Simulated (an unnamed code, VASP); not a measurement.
La2O3: VASP beside the unnamed code

```xyz
5
Lattice="3.9406 0.0000 0.0000 -1.9703 3.4126 0.0000 0.0000 0.0000 6.1879" Properties=species:S:1:pos:R:3 pbc="T T T"
La    1.9867    1.1285    4.6585
La   -0.0164    2.2842    1.5294
O     1.9788    1.1324    2.1878
O    -0.0085    2.2802    4.0001
O     0.0000    0.0000    0.0000
```

Alike in both runs: task single point; functional PBE; k mesh 2 × 2 × 2; occupations fermi-dirac, width 0.01 eV; no spin polarisation.

|  | VASP | unnamed code |
| --- | --- | --- |
| version | VASP 6.6.1 | unnamed code |
| potentials or method | VASP PAW PBE potentials, release 64 (La, O) | plane-wave PAW DFT |
| plane-wave cutoff (eV) | 600 | 420 |
| valence electrons in the cell | 40 | 40 |

|  | VASP | unnamed code | unnamed code less VASP |
| --- | --- | --- | --- |
| gap on the k mesh at the Fermi level (eV) | 3.81 | 3.80 | -0.017 |
| rms of the force components (eV/Å) | 0.098 | 0.101 | +0.0025 |

Atom by atom the forces differ by 0.006 eV/Å (rms over components). The functional is the same, so the differences come from potentials, cutoffs and numerics.

The k mesh is coarse, so the values compare programs but aren't converged. Neither program's run includes spin-orbit coupling.

Run times:

- unnamed code: 0.5 s of wall time on 8 threads of an Arm Neoverse V2, started by `dft run input.yaml --threads 8 --pin off --max-ram 19783MiB --backend cpu --events-out ev --progress --plain --runs-dir out`.

Each run was timed once on a shared host, so it is rough. A run may also have computed things that aren't shown. The unnamed code was a development build. These times show the scale of the cost.
